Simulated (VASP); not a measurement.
Input of a VASP 6.6.1 run:

INCAR

```
PREC = Accurate ; ENCUT = 400
EDIFF = 1E-6 ; ISMEAR = 0
SIGMA = 0.1 ; LREAL = False
LASPH = True ; NELM = 120
ALGO = Normal ; ISIF = 2
LWAVE = False ; LCHARG = True
GGA = PE ; LELF = True
LVHAR = True ; NBANDS = 42
GGA_COMPAT = False
```

The input KPOINTS:

```
Automatic mesh
0
Gamma
  2 2 2
  0.5 0.5 0.5
```

File POSCAR:

```
Sn3Te4
1.0
    0.0000000000      6.3017000000      6.3017000000
    6.3017000000      0.0000000000      6.3017000000
    3.1508500000      3.1508500000      0.0000000000
Te Sn
4 3
Direct
    0.2500000000      0.2500000000      0.5000000000
    0.2500000000      0.7500000000      0.5000000000
    0.7500000000      0.2500000000      0.5000000000
    0.7500000000      0.7500000000      0.5000000000
   -0.0143205008      0.0804104448     -0.0660524938
    0.5000000000      0.0000000000      0.0000000000
    0.5000000000      0.5000000000      0.0000000000
```

Potentials or basis: VASP PAW PBE potentials, release 64 (Te, Sn_d).

Launch:

```sh
$ cat potpaw_PBE.64/Te/POTCAR potpaw_PBE.64/Sn_d/POTCAR > POTCAR
$ mpirun -np 1 vasp_std > vasp.out
```

Predict the pressure.

-0.7 GPa.

What does it give for the band gap on the k mesh?

Zero (bands 33 and 34 overlap by 0.07 eV).

Predict the largest force.

1.740 eV/Å.

Stress tensor (GPa, compression positive):
```
-1.83 -1.86 -0.30
-1.86 -1.83  0.30
-0.30  0.30  1.64
```

Caveat: the k points lie up to 0.71 Å⁻¹ apart; semilocal functionals underestimate gaps, and a narrow one can read as zero; spin-orbit coupling is left out, which moves the levels of the heavy elements; forces of over 1 eV/Å act on the atoms, so gaps and moduli don't describe the material at rest.

Timing: the PBE single point behind this (7 atoms in its input) needed 36 s of wall time on one MPI rank of Intel Xeon (Emerald Rapids). The host was shared, so the time is rough.
